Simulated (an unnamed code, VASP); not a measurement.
# MgSe in VASP and in the unnamed code

```
Mg Se
1.0
     0.00000    2.72550    2.72550
     2.72550    0.00000    2.72550
     2.72550    2.72550    0.00000
Mg Se
1 1
Direct
  0.00000 0.00000 0.00000
  0.50000 0.50000 0.53113
```

Alike in both runs: task electric field gradients; functional PBE; k mesh 8 × 8 × 8; occupations fermi-dirac, width 0.02 eV; no spin polarisation.

|  | VASP | unnamed code |
| --- | --- | --- |
| version | VASP 6.6.1 | unnamed code |
| potentials or method | VASP PAW PBE potentials, release 64 (Mg, Se) | PAW with the unnamed code's default frozen-core files, scalar-relativistic |
| plane-wave cutoff (eV) | 520 | 420 |
| valence electrons in the cell | 8 | 26 |

|  | VASP | unnamed code | unnamed code less VASP |
| --- | --- | --- | --- |
| gap on the k mesh at the Fermi level (eV) | 1.81 | 1.83 | +0.023 |
| pressure (GPa) | 2.3 | 2.4 | +0.12 |
| traceless stress, the component that is largest in VASP (GPa) | -0.48 | -0.48 | +0.002 |
| rms of the force components (eV/Å) | 0.176 | 0.175 | -0.0009 |
| size of Vzz on the site where it differs most (V/Å²) | 2.0 | 1.9 | -0.14 |

Atom by atom the forces differ by 0.001 eV/Å (rms over components). VASP's potentials hold 8 valence electrons a cell and the unnamed code's 26, so a difference there can come from the potentials and not from the codes.
